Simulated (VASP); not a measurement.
Set up this calculation in VASP 6.6.1, as the native input.

```
Task                   : relaxation of cell and atoms
Functional             : PBE
Potentials or basis    : VASP PAW PBE potentials, release 64 (Pb_d, S, Se)
Cutoff                 : 600 eV
k mesh                 : 12 × 12 × 1
Occupations            : fermi-dirac, width 0.02 eV
Spin                   : no spin polarisation
Dipole correction      : yes
Further INCAR settings : ALGO = Normal; EDIFF = 1e-06; IBRION = 2; EDIFFG = -0.005; NSW = 80; ISIF = 3
```

The structure of PbSeS lies in POSCAR:

```
PbSeS
1.0
    3.8955136900      0.0000000000      0.0000000000
   -1.9477568450      3.3736138163      0.0000000000
    0.0000000000      0.0000000000     18.0000000000
Pb S Se
1 1 1
Direct
    0.0000000000      0.0000000000      0.5000000000
    0.3333333333      0.6666666667      0.5879386306
    0.6666666667      0.3333333333      0.4120613694
```

These files were run (other wordings do the same):

INCAR

```
SYSTEM = PbSeS
PREC = Accurate ; ENCUT = 600
EDIFF = 1E-6 ; ISMEAR = -1
SIGMA = 0.02 ; LREAL = .False.
LASPH = .True. ; NELM = 80
ALGO = Normal ; ISIF = 3
LWAVE = .False. ; LCHARG = .False.
LDIPOL = .True. ; IDIPOL = 3
DIPOL = 0.5 0.5 0.500 ; GGA = PE
IBRION = 2 ; NSW = 80
EDIFFG = -0.005
```

KPOINTS

```
Automatic mesh
0
Gamma
  12 12 1
  0 0 0
```

Potentials or basis: VASP PAW PBE potentials, release 64 (Pb_d, S, Se).

Command:

```bash
$ cat potpaw_PBE.64/Pb_d/POTCAR potpaw_PBE.64/S/POTCAR potpaw_PBE.64/Se/POTCAR > POTCAR
$ mpirun -np 1 vasp_std > vasp.out
```

It gave:

The relaxed cell is a = 3.933 Å, b = 3.933 Å, c = 18.172 Å, α = 90.00°, β = 90.00°, γ = 120.00°. The space group after relaxing (to 0.1 Å) is P3m1 (No. 156), the energy gained by relaxing is 20.6 meV/atom and the ionic steps are 6. The largest force after relaxing is 0.004 eV/Å and the band gap on the k mesh is 0.24 eV (least direct gap 0.56 eV).

Caveat: the relaxation moved the vacuum too, so the length across it says nothing of the material; spin-orbit coupling is left out, which moves the levels of the heavy elements.

Wall time 6.6 min on 1 thread of AMD EPYC 7R13 Processor (Zen 3), on a shared host, peak memory 0.46 GiB.
